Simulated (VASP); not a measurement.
Si: single point with PBEsol

The system is Si.

```
CELL_PARAMETERS angstrom
2.71639 -2.71639 0.00000
0.00000 0.00000 5.43279
-2.71639 -2.71639 0.00000
ATOMIC_POSITIONS crystal
Si 0.00000 0.00000 0.00000
Si 0.00000 0.25000 0.50000
Si 0.50000 0.50000 0.50000
Si 0.50000 0.75000 0.00000
```

* Program: VASP 6.6.1
* Task: single point
* Functional: PBEsol
* Potentials or basis: VASP PAW PBE potentials, release 64 (Si)
* Cutoff: 400 eV
* k mesh: 6 × 4 × 6
* Occupations: fermi-dirac, width 0.05 eV
* Spin: no spin polarisation

```yaml
Pressure: 0.2 GPa
Band_gap_on_the_k_mesh: 0.50 eV
```

Levels at points of the mesh, in eV from the valence-band top:
| k point | band 5 | band 6 | band 7 | band 8 | band 9 | band 10 | band 11 | band 12 |
| --- | --- | --- | --- | --- | --- | --- | --- | --- |
| (0.00, 0.00, 0.00) | -2.87 | 0.00 | 0.00 | 0.00 | 0.59 | 0.59 | 2.52 | 2.52 |
| (0.50, 0.00, 0.00) | -3.80 | -3.80 | -1.34 | -1.34 | 2.36 | 2.36 | 4.74 | 4.74 |
| (0.00, 0.50, 0.00) | -1.91 | -1.91 | -1.91 | -1.91 | 1.03 | 1.03 | 3.02 | 3.02 |
| (0.50, 0.50, 0.00) | -1.20 | -1.20 | -1.20 | -1.20 | 1.46 | 1.46 | 3.27 | 3.27 |
| (0.50, 0.00, 0.50) | -2.87 | -2.87 | -2.87 | -2.87 | 0.59 | 0.59 | 0.59 | 0.59 |
| (0.50, 0.50, 0.50) | -3.90 | -3.90 | -3.90 | -3.90 | 4.17 | 4.17 | 4.17 | 4.17 |

Wall time 20 s on 1 thread of Intel Xeon 8481C, on a shared host, peak memory 0.17 GiB.

Caveat: the PAW data sets were made with another functional, which shifts forces and pressure a little. A k mesh can miss the band edges.
